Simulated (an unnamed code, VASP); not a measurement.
## ScAl: VASP beside the unnamed code

```
Sc Al
1.0
     3.33630    0.00000    0.00000
     0.00000    3.33630    0.00000
     0.00000    0.00000    3.33630
Sc Al
1 1
Direct
  0.50000 0.50000 0.50000
  0.00000 0.00000 0.00000
```

Change from the starting cell: volume scaled by 0.97, PAW files.

Alike in both runs: task electric field gradients; functional LDA; k mesh 10 × 10 × 10; occupations fermi-dirac, width 0.05 eV; no spin polarisation.

|  | VASP | unnamed code |
| --- | --- | --- |
| version | VASP 6.6.1 | unnamed code |
| potentials or method | VASP PAW LDA potentials, release 64 (Sc_sv, Al) | PAW with the unnamed code's default frozen-core files, scalar-relativistic |
| plane-wave cutoff (eV) | 520 | 420 |
| valence electrons in the cell | 14 | 14 |

The unnamed code gave:

* pressure (GPa): -2.2

Which values does VASP return?

Pressure (GPa): -2.0.

LDA's correlation is that of Perdew and Zunger in VASP and of Perdew and Wang (1992) in the unnamed code.
